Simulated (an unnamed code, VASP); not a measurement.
HBr: VASP beside the unnamed code

Contents of INCAR:

```
ALGO = Normal ; EDIFF = 1E-8
ENCUT = 400 ; GGA = PS
GGA_COMPAT = F ; ISIF = 2
ISMEAR = -1 ; LASPH = T
LCHARG = F ; LEFG = T
LREAL = F ; LWAVE = F
NBANDS = 11 ; NELM = 120
PREC = Accurate ; SIGMA = 0.03
```

The input KPOINTS:

```
k-points
0
Gamma
  9 9 9
```

File POSCAR:

```
HBr
1.0
    0.0000000000      2.8200000000      3.0315000000
    2.7775000000      0.0000000000      3.0315000000
    2.7775000000      2.8200000000      0.0000000000
H Br
1 1
Direct
    0.0000000000      0.0000000000      0.0000000000
    0.5000000000      0.5000000000      0.5000000000
```

Input for the unnamed code:

```yaml
crystal:
  lattice:
    - [0.0, 2.82, 3.0315]
    - [2.7775, 0.0, 3.0315]
    - [2.7775, 2.82, 0.0]
  atoms:
    - { symbol: H, position: [0.0, 0.0, 0.0] }
    - { symbol: Br, position: [0.5, 0.5, 0.5] }
kpoints:
  mp_grid: { grid: [9, 9, 9] }
scf:
  occupations: { method: fermi_dirac, width: 0.03 }
hamiltonian:
  xc: pbesol
  pseudopotentials: { kind: all_electron, datasets: crystal }
output:
  forces: true
  stress: true
  eigenvalues: true
  efg: { contact_densities: true }
```

Alike in both runs: task electric field gradients; functional PBEsol; k mesh 9 × 9 × 9; occupations fermi-dirac, width 0.03 eV; no spin polarisation.

|  | VASP | unnamed code |
| --- | --- | --- |
| version | VASP 6.6.1 | unnamed code |
| potentials or method | VASP PAW PBE potentials, release 64 (H, Br), cutoff 400 eV | all-electron PAW with datasets made for the crystal, scalar-relativistic |

VASP gave:

* pressure (GPa): -8.6
* traceless stress, the component that is largest in VASP (GPa): 3.21
* size of Vzz on the site where it differs most (V/Å²): 148.5

Task: Which values does the unnamed code return?

Result: Pressure (GPa): -8.5; traceless stress, the component that is largest in VASP (GPa): 3.22; size of Vzz on the site where it differs most (V/Å²): 153.5.

VASP's potentials were made for PBE, not for PBEsol. The unnamed code ran all-electron here, and VASP with PAW potentials.

Run times:

- unnamed code: 5.6 s of wall time on 1 thread of an Arm Neoverse V1, started by `dft run input.yaml --threads 1 --pin off --max-ram 2048MiB --backend cpu --events-out ev --progress --plain --runs-dir out`.

Each time is that of a single run on a shared host, so it is rough. A time includes anything else that the run computed. The unnamed code was a development build. These times show the scale of the cost.
